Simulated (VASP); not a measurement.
# Si16C17 (a cell with a defect) in VASP: notebook

The runs below take Si16C17 (a cell with a defect) through single point, with LDA, r2SCAN.

All numbers are computed with VASP 6.6.1; they aren't measurements. Logs are shortened: lines on timing, memory, paths and dates and some standing lists are left out, and cuts for length are marked.

**1. The cell of the first run**

The cell holds a defect, 33 atoms: a = 6.188 Å, b = 6.188 Å, c = 10.129 Å, α = 90.00°, β = 90.00°, γ = 120.00°.

**2. Single point, LDA**

INCAR

```
PREC = Accurate ; ENCUT = 520
EDIFF = 1E-6 ; ISMEAR = -1
SIGMA = 0.01 ; LREAL = Auto
LASPH = T ; NELM = 120
ALGO = Normal ; ISIF = 2
LWAVE = F ; LCHARG = F
GGA = CA ; NBANDS = 88
GGA_COMPAT = F
```

KPOINTS

```
Automatic mesh
0
Gamma
  1 1 1
  0.25 0.25 0.25
```

POSCAR

```
Si16C17
1.0
    6.1879230256      0.0000000581      0.0000000000
   -3.0939615631      5.3588985078      0.0000000000
    0.0000000000      0.0000000000     10.1287833594
Si C
16 17
Direct
    0.3300099971      0.1557769020      0.9401658984
    0.1572818428      0.3255494443      0.4282720682
   -0.0041193766     -0.0097453809      0.6864411207
    0.0006752469      0.0038348691      0.1842336408
    0.3281388221      0.6641437012      0.9436946012
    0.1664220981      0.8329748720      0.4333633625
   -0.0035861665      0.4900243207      0.6888839909
    0.0001144208      0.5012489013      0.1853749318
    0.8318940124      0.1609075166      0.9366655070
    0.6690705854      0.3236388640      0.4265854244
    0.4987927954     -0.0145400100      0.6853929906
    0.5019491955      0.0046289241      0.1836338902
    0.8397789822      0.6655059775      0.9431223084
    0.6706820957      0.8444238540      0.4326406093
    0.4949218140      0.4875897111      0.7334493353
    0.5049545266      0.5095479198      0.1885650000
    0.3284233399      0.1459516023      0.7555099303
    0.1652422550      0.3364112378      0.2445415128
    0.0074830799      0.0016182017      0.4977246764
    0.0000011721     -0.0009106967      0.0004846707
    0.3203380778      0.6596931164      0.7611421122
    0.1661560960      0.8362651463      0.2467076265
    0.0006622653      0.4977435418      0.4992549566
   -0.0028562443      0.4933726620      0.0025929772
    0.8311710543      0.1561812853      0.7493811834
    0.6689538231      0.3368092331      0.2431144650
    0.4969867589      0.0019104167      0.4972197819
    0.4998729454     -0.0020685311      0.0003371370
    0.8457475667      0.6632103030      0.7589360584
    0.6733801808      0.8514553477      0.2425930521
    0.5086214565      0.5005439155      0.4523519560
    0.4997806151      0.4973183686      0.0000846272
    0.5502232831      0.6092012369      0.5768404629
```

Potentials or basis: VASP PAW LDA potentials, release 64 (Si, C).

Command:

```
cat potpaw_LDA.64/Si/POTCAR potpaw_LDA.64/C/POTCAR > POTCAR
mpirun -np 1 vasp_std > vasp.out
```

OUTCAR:

```text
PREC = Accurate
   ENCUT = 520
   EDIFF = 1E-6
   ISMEAR = -1
   LREAL = Auto
   LASPH = T
   NELM = 120
   ISIF = 2
   GGA = CA

 ion  position               nearest neighbor table
   1  0.330  0.156  0.940-  28 1.86  17 1.87  20 1.87  32 1.93  15 2.75  12 3.01  13 3.03   5 3.04
                             4 3.04   9 3.09   9 3.10   3 3.13
   2  0.157  0.326  0.428-  18 1.86  19 1.87  31 1.90  23 1.90  14 2.99   4 3.01  10 3.02   8 3.04
                            16 3.06   6 3.08   6 3.11
   3  0.996  0.990  0.686-  25 1.88  29 1.90  19 1.91  17 1.92  11 3.06   7 3.09   7 3.10   9 3.10
                            14 3.11   6 3.11  15 3.12  11 3.13  13 3.13   1 3.13  15 3.14
   4  0.001  0.004  0.184-  30 1.85  20 1.86  18 1.88  22 1.89   2 3.01   1 3.04  13 3.04   9 3.06
                            16 3.06  14 3.08   8 3.08  12 3.09  12 3.10   6 3.10   8 3.11  16 3.13
   5  0.328  0.664  0.944-  21 1.85  24 1.87  28 1.88  32 1.90  15 2.81   8 3.01  13 3.03   1 3.04
                            12 3.04  16 3.05   9 3.09   9 3.10  11 3.13   7 3.13
   6  0.166  0.833  0.433-  19 1.87  27 1.89  22 1.89  23 1.92  10 3.07   2 3.08   8 3.08  14 3.09
                             4 3.10  12 3.10  14 3.10   3 3.11   2 3.11  11 3.11  10 3.12
   7  0.996  0.490  0.689-  29 1.88  21 1.88  25 1.89  23 1.92   9 3.07  11 3.09   3 3.09   3 3.10
                            11 3.10  15 3.13  15 3.13  13 3.13   5 3.13
   8  0.000  0.501  0.185-  24 1.85  18 1.87  26 1.87  22 1.90  13 3.01   5 3.01  10 3.02   2 3.04
                             6 3.08  12 3.08   4 3.08  16 3.09  16 3.10   4 3.11   9 3.11  12 3.11
   9  0.832  0.161  0.937-  20 1.88  28 1.89  25 1.90  24 1.90   4 3.06  12 3.06   7 3.07   1 3.09
                            13 3.09   5 3.09   5 3.10   1 3.10  13 3.10   3 3.10  11 3.11   8 3.11
  10  0.669  0.324  0.427-  31 1.83  26 1.86  27 1.87  23 1.92  14 2.97  12 3.00   2 3.02   8 3.02
                            16 3.06   6 3.07   6 3.12
  11  0.499  0.985  0.685-  25 1.90  27 1.91  21 1.91  17 1.91   3 3.06  14 3.06   7 3.09   7 3.10
                            15 3.11   9 3.11   6 3.11   3 3.13   5 3.13
  12  0.502  0.005  0.184-  30 1.84  28 1.86  26 1.88  22 1.91  10 3.00   1 3.01   5 3.04   9 3.06
                            16 3.07  14 3.08   8 3.08   4 3.09   4 3.10   6 3.10   8 3.11  16 3.12
  13  0.840  0.666  0.943-  29 1.87  24 1.87  20 1.88  32 1.91  15 2.82   8 3.01   5 3.03   1 3.03
                             4 3.04  16 3.07   9 3.09   9 3.10   3 3.13   7 3.13
  14  0.671  0.844  0.433-  31 1.85  27 1.89  19 1.92  30 1.93  33 1.93  10 2.97   2 2.99  16 3.05
                            11 3.06   4 3.08  12 3.08   6 3.09   6 3.10   3 3.11
  15  0.495  0.488  0.733-  33 1.72  17 1.84  21 1.88  29 1.90   1 2.75   5 2.81  13 2.82  11 3.11
                             3 3.12   7 3.13   7 3.13   3 3.14
  16  0.505  0.510  0.189-  26 1.89  18 1.91  32 1.91  30 1.91   5 3.05  14 3.05  10 3.06   2 3.06
                             4 3.06  13 3.07  12 3.07   8 3.09   8 3.10  12 3.12   4 3.13
  17  0.328  0.146  0.756-  15 1.84   1 1.87  11 1.91   3 1.92
  18  0.165  0.336  0.245-   2 1.86   8 1.87   4 1.88  16 1.91
  19  0.007  0.002  0.498-   6 1.87   2 1.87   3 1.91  14 1.92
  20  0.000  0.999  0.000-   4 1.86   1 1.87  13 1.88   9 1.88
  21  0.320  0.660  0.761-   5 1.85  15 1.88   7 1.88  11 1.91
  22  0.166  0.836  0.247-   6 1.89   4 1.89   8 1.90  12 1.91
[... 8 lines left out ...]
  31  0.509  0.501  0.452-  33 1.39  10 1.83  14 1.85   2 1.90
  32  0.500  0.497  0.000-   5 1.90  16 1.91  13 1.91   1 1.93
  33  0.550  0.609  0.577-  31 1.39  15 1.72  14 1.93

  LATTYP: Found a hexagonal cell.
 ALAT       =     6.1879230256
 C/A-ratio  =     1.6368631797

  Lattice vectors:

 A1 = (   6.1879230256,   0.0000000581,   0.0000000000)
 A2 = (  -3.0939615631,   5.3588985078,   0.0000000000)
 A3 = (   0.0000000000,   0.0000000000,  10.1287833594)

Analysis of symmetry for initial positions (statically):
=====================================================================
 Subroutine PRICEL returns:
 Original cell was already a primitive cell.

 Routine SETGRP: Setting up the symmetry group for a
 hexagonal supercell.

 Subroutine GETGRP returns: Found  1 space group operations
 (whereof  1 operations were pure point group operations)
 out of a pool of 24 trial point group operations.

The static configuration has the point symmetry C_1 .

Analysis of symmetry for dynamics (positions and initial velocities):
=====================================================================
 Subroutine PRICEL returns:
 Original cell was already a primitive cell.

 Routine SETGRP: Setting up the symmetry group for a
 hexagonal supercell.

 Subroutine GETGRP returns: Found  1 space group operations
 (whereof  1 operations were pure point group operations)
 out of a pool of 24 trial point group operations.

The dynamic configuration has the point symmetry C_1 .

 Subroutine INISYM returns: Found  1 space group operations
 (whereof  1 operations are pure point group operations),
[... 100 lines left out ...]
     0.000000000  0.000000000  0.098728541     0.000000000  0.000000000  1.000000000

  Length of vectors
     0.186605511  0.186605511  0.098728541

  Shift w.r.t. Gamma in fractional coordinates (k-lattice)
     0.250000000  0.250000000  0.250000000

 Subroutine IBZKPT returns following result:
 ===========================================

 Found      6 irreducible k-points:

 Following reciprocal coordinates:
            Coordinates               Weight
  0.250000  0.250000  0.250000      2.000000
 -0.250000  0.500000  0.250000      2.000000
  0.500000  0.250000  0.250000      2.000000
 -0.250000 -0.250000  0.250000      2.000000
  0.250000  0.500000  0.250000      2.000000
  0.500000 -0.250000  0.250000      2.000000
   k-points           NKPTS =      6   k-points in BZ     NKDIM =      6   number of bands    NBANDS=     88
   number of dos      NEDOS =    301   number of ions     NIONS =     33
   total plane-waves  NPLWV = 184320
   dimension x,y,z NGX =    48 NGY =   48 NGZ =   80
   dimension x,y,z NGXF=    96 NGYF=   96 NGZF=  160
   ions per type =              16  17
   NGX,Y,Z   is equivalent  to a cutoff of  12.90, 12.90, 13.13 a.u.
   NGXF,Y,Z  is equivalent  to a cutoff of  25.79, 25.79, 26.26 a.u.
 SYSTEM =  unknown system
   PREC   = accura    normal or accurate (medium, high low for compatibility)
   ISTART =      0    job   : 0-new  1-cont  2-samecut
   ICHARG =      2    charge: 1-file 2-atom 10-const
   ISPIN  =      1    spin polarized calculation?
   LNONCOLLINEAR =      F non collinear calculations
   LSORBIT =      F    spin-orbit coupling
   LASPH  =      T    aspherical Exc in radial PAW
   ENCUT  =  520.0 eV  38.22 Ry    6.18 a.u.  11.51 11.51 18.83*2*pi/ulx,y,z
   NELM   =    120;   NELMIN=  2; NELMDL= -5     # of ELM steps
   EDIFF  = 0.1E-05   stopping-criterion for ELM
   LREAL  =      T    real-space projection
   EDIFFG = 0.1E-04   stopping-criterion for IOM
   NSW    =      0    number of steps for IOM
   IBRION =     -1    ionic relax: 0-MD 1-quasi-New 2-CG
   NFREE  =      0    steps in history (QN), initial steepest desc. (CG)
   ISIF   =      2    stress and relaxation
   ISYM   =      2    0-nonsym 1-usesym 2-fastsym
   POTIM  = 0.5000    time-step for ionic-motion
   TEBEG  =    0.0;   TEEND  =   0.0 temperature during run
   PSTRESS=    0.0 pullay stress
   NELECT =     132.0000    total number of electrons
   NUPDOWN=      -1.0000    fix difference up-down
   EMIN   =  10.00;   EMAX   =-10.00  energy-range for DOS
   EFERMI =   0.00;   METHOD = LEGACY
   ISMEAR =    -1;   SIGMA  =   0.01  broadening in eV -4-tet -1-fermi 0-gaus
   EFERMI_NEDOS =   21; number of points for ismear=-14 and -15
   IALGO  =     38    algorithm
   IMIX   =      4    mixing-type and parameters
     AMIX     =   0.40;   BMIX     =  1.00
     AMIX_MAG =   1.60;   BMIX_MAG =  1.00
  volume/ion in A,a.u.               =      10.18        68.68
  Fermi-wavevector in a.u.,A,eV,Ry     =   1.199150  2.266065 19.564648  1.437961
  Thomas-Fermi vector in A             =   2.335020
   LORBIT       =      0    0 simple, 1 ext, 2 COOP (PROOUT), +10 PAW based schemes
   GGA     = CA    functional components
   LHFCALC =     F    Hartree Fock is set to
   AEXX    =    0.0000 exact exchange contribution
   IVDW    =     0    specifies the selected vdW correction
   LEPSILON=     F    determine dielectric tensor
   LRPA    =     F    only Hartree local field effects (RPA)
 non-spin polarized calculation
  energy-cutoff  :      520.00
  volume of cell :      335.88
 maximum number of plane-waves:      9024
 NGX is ok and might be reduce to    48

 number of electron     131.9999999 magnetization

 Free energy of the ion-electron system (eV)
  ---------------------------------------------------
  ext. energy  EPLUGINS =         0.00000000
  ---------------------------------------------------
  free energy    TOTEN  =      -275.20895873 eV

  energy without entropy =     -275.20895873  energy(sigma->0) =     -275.20895873

 E-fermi :   9.6374     XC(G=0): -11.6035

 val. band max:        9.3973898504   @ k =   0.2500   0.5000   0.2500
 cond. band min:       9.9500865038   @ k =   0.5000   0.2500   0.2500
 fundamental gap:      0.5526966533
 Fermi energy:         9.6373592131

 k-point     1 :       0.2500    0.2500    0.2500
  band No.  band energies     occupation
      1      -7.3552      2.00000
      2      -6.3003      2.00000
      3      -5.7035      2.00000
      4      -5.4445      2.00000
      5      -5.2014      2.00000
      6      -4.9217      2.00000
[... 475 lines left out ...]
     77      13.4160      0.00000
     78      13.5806      0.00000
 [bands above 78 left out]

------------------------ aborting loop because EDIFF is reached ----------------------------------------

  FORCE on cell =-STRESS in cart. coord.  units (eV):
  Direction    XX          YY          ZZ          XY          YZ          ZX
  --------------------------------------------------------------------------------------
  -------------------------------------------------------------------------------------
  Total      -12.1815122    -13.2819399     17.9738644     -2.2958451     -5.1858930     -0.6013042
  in kB      -58.1077512    -63.3569665     85.7381925    -10.9515462    -24.7375345     -2.8683168
  external PRESSURE =     -11.9088417 kB  Pullay stress =       0.0000000 kB

 VOLUME and BASIS-vectors are now :
 -----------------------------------------------------------------------------
  energy-cutoff  :      520.00
  volume of cell :      335.88
      direct lattice vectors                 reciprocal lattice vectors
     6.187923026  0.000000058  0.000000000     0.161605112  0.093302757  0.000000000
    -3.093961563  5.358898508  0.000000000    -0.000000002  0.186605511  0.000000000
     0.000000000  0.000000000 10.128783359     0.000000000  0.000000000  0.098728541

 POSITION                                       TOTAL-FORCE (eV/Angst)
 -----------------------------------------------------------------------------------
      1.56011      0.83479      9.52274        -0.087632      0.043250     -0.014513
     -0.03399      1.74459      4.33787         0.355671     -0.013326     -0.038166
      3.09862      5.30667      6.95281         0.062673     -0.064670     -0.091748
     -0.00769      0.02055      1.86606        -0.098729      0.112278     -0.023525
     -0.02434      3.55908      9.55848        -0.076351      0.091146      0.019791
     -1.54739      4.46383      4.38944         0.096249     -0.007499     -0.007626
[... 25 lines left out ...]
      1.55392      2.66508      0.00086         0.046770     -0.053179      0.012181
      1.51989      3.26465      5.84269         0.354589     -0.062331     -0.221317
 -----------------------------------------------------------------------------------
    total drift:                               -0.009646      0.011689      0.002508

  FREE ENERGIE OF THE ION-ELECTRON SYSTEM (eV)
  ---------------------------------------------------
  free  energy   TOTEN  =      -275.2089587315 eV

  energy  without entropy=     -275.2089587315  energy(sigma->0) =     -275.20895873
```

It took 4 min on 1 thread of Intel Xeon (Emerald Rapids), shared host; peak memory 0.38 GiB.

What came out:

| Item | Value |
| --- | --- |
| Free energy | -275.2090 eV |
| Pressure | -1.2 GPa |
| Largest force | 0.848 eV/Å |
| Band gap on the k mesh | 0.55 eV |

Forces in eV/Å, atoms in the order of the input:
```
Si  -0.088  0.043 -0.015
Si   0.356 -0.013 -0.038
Si   0.063 -0.065 -0.092
Si  -0.099  0.112 -0.024
Si  -0.076  0.091  0.020
Si   0.096 -0.007 -0.008
Si   0.070 -0.083 -0.012
Si  -0.033  0.056 -0.018
Si  -0.093  0.061 -0.011
Si   0.210 -0.117  0.037
Si   0.081  0.014  0.063
Si  -0.089  0.047 -0.043
Si  -0.106  0.054 -0.073
Si   0.313  0.007  0.013
Si   0.124  0.035 -0.133
Si  -0.164  0.052 -0.037
C   -0.219  0.103  0.034
C    0.136 -0.028 -0.032
C   -0.225  0.120  0.034
C    0.108 -0.085  0.044
C   -0.074  0.115  0.031
C    0.173 -0.079  0.011
C   -0.051  0.054 -0.042
C    0.072 -0.019 -0.034
C   -0.117  0.065  0.000
C    0.186 -0.172  0.046
C   -0.109  0.039 -0.096
C    0.072 -0.053  0.057
C   -0.290 -0.076  0.180
C    0.173 -0.114  0.072
C   -0.802 -0.041  0.274
C    0.047 -0.053  0.012
C    0.355 -0.062 -0.221
```

Caveat: the k points lie up to 0.59 Å⁻¹ apart.

**3. Single point, r2SCAN**

POSCAR is that of step 2.

INCAR.step1

```
ALGO = Normal
EDIFF = 1E-5
ENCUT = 580
GGA = PE
GGA_COMPAT = False
ISMEAR = -1
LASPH = True
LCHARG = False
LREAL = Auto
LWAVE = True
NBANDS = 88
NELM = 120
PREC = Accurate
SIGMA = 0.01
```

INCAR.step2

```
ALGO = Normal
EDIFF = 1E-6
ENCUT = 580
GGA_COMPAT = False
ISIF = 2
ISMEAR = -1
ISTART = 1
LASPH = True
LCHARG = False
LMIXTAU = True
LREAL = Auto
LWAVE = False
METAGGA = R2SCAN
NBANDS = 88
NELM = 120
PREC = Accurate
SIGMA = 0.01
```

KPOINTS is that of step 2.

Potentials or basis: VASP PAW PBE potentials, release 64 (Si, C).

Command:

```
cat potpaw_PBE.64/Si/POTCAR potpaw_PBE.64/C/POTCAR > POTCAR
cp INCAR.step1 INCAR
mpirun -np 1 vasp_std > vasp.out
cp INCAR.step2 INCAR
mpirun -np 1 vasp_std > vasp.out
```

Run time: 23 min. Hardware: 1 thread of Intel Xeon (Emerald Rapids), shared host; peak memory 0.58 GiB.

It converged, with:

```
Free energy            : -317.7333 eV
Pressure               : 2.6 GPa
Largest force          : 0.845 eV/Å
Band gap on the k mesh : 0.93 eV
```

Forces in eV/Å, atoms in the order of the input:
```
Si  -0.087  0.030 -0.009
Si   0.460  0.020 -0.044
Si   0.097 -0.022 -0.057
Si  -0.123  0.133 -0.029
Si  -0.109  0.098 -0.035
Si   0.100  0.022 -0.009
Si   0.070 -0.083  0.029
Si  -0.033  0.025 -0.038
Si  -0.095  0.063  0.001
Si   0.110 -0.077  0.058
Si   0.044  0.075  0.107
Si  -0.065  0.061 -0.046
Si  -0.085  0.062 -0.126
Si   0.325 -0.204  0.099
Si   0.124  0.093 -0.252
Si  -0.172  0.037 -0.060
C   -0.239  0.171  0.005
C    0.127 -0.047 -0.036
C   -0.228  0.146  0.024
C    0.124 -0.098  0.051
C   -0.077  0.104  0.059
C    0.175 -0.077  0.012
C   -0.044  0.049 -0.036
C    0.076 -0.010 -0.009
C   -0.126  0.057 -0.015
C    0.216 -0.197  0.063
C   -0.124  0.064 -0.121
C    0.066 -0.062  0.066
C   -0.317 -0.100  0.209
C    0.187 -0.129  0.059
C   -0.828 -0.129  0.106
C    0.048 -0.048  0.046
C    0.401 -0.030 -0.072
```

Stress tensor (GPa, compression positive):
```
-2.24 -1.14 -0.30
-1.14 -2.99 -2.33
-0.30 -2.33 12.96
```

Levels at points of the mesh, in eV from the valence-band top:
```tsv
k point	band 63	band 64	band 65	band 66	band 67	band 68	band 69	band 70
(0.25, 0.25, 0.25)	-2.52	-2.13	-1.78	-0.18	1.14	2.71	2.89	3.04
```

Caveat: the k points lie up to 0.59 Å⁻¹ apart; the PAW data sets were made with another functional, which shifts forces and pressure a little.
